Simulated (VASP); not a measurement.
A run of VASP 6.6.1 is set up as follows.

INCAR

```
PREC = Accurate ; ENCUT = 600
EDIFF = 1E-6 ; ISMEAR = 0
SIGMA = 0.1 ; LREAL = F
LASPH = T ; NELM = 200
ALGO = Normal ; ISIF = 2
LWAVE = F ; LCHARG = F
ISPIN = 2 ; MAGMOM = 1 1 0 0 0 0
LORBIT = 11 ; LMAXMIX = 4
GGA = PE ; NBANDS = 34
GGA_COMPAT = F
```

The input KPOINTS:

```
Automatic mesh
0
Gamma
  6 6 6
```

The input POSCAR:

```
Zr2BN3
1.0
    3.3044365740      0.0000000000      0.0000000000
    0.0000000000      1.5086047471      6.5780319946
    0.0000000000     -1.5086047471      6.5780319946
Zr B N
2 1 3
Direct
    0.5000000000      0.4936734796      0.4936734796
    0.0000000000      0.7991414405      0.7991414405
    0.5000000000      0.2099978334      0.2099978334
    0.5000000000      0.6667043735      0.6667043735
    0.5000000000      0.3261784007      0.3261784007
    0.0000000000      0.9794158748      0.9794158748
```

Potentials or basis: VASP PAW PBE potentials, release 64 (Zr_sv, B, N).

Command:

```console
$ cat potpaw_PBE.64/Zr_sv/POTCAR potpaw_PBE.64/B/POTCAR potpaw_PBE.64/N/POTCAR > POTCAR
$ mpirun -np 1 vasp_std > vasp.out
```

Question: Estimate the largest force.

Answer: 0.076 eV/Å.

Question: Predict the net moment.

Answer: 0.00 μB per cell.

Question: Estimate the band gap on the k mesh.

Answer: Zero (filled and empty bands overlap).

Stress tensor (GPa, compression positive):
```
-0.01  0.00  0.00
 0.00 -0.11  0.00
 0.00  0.00 -0.04
```

Timing: the PBE single point behind this (6 atoms in its input) needed 14 min of wall time on one MPI rank of AMD EPYC 9755. The host was shared, so the time is rough.
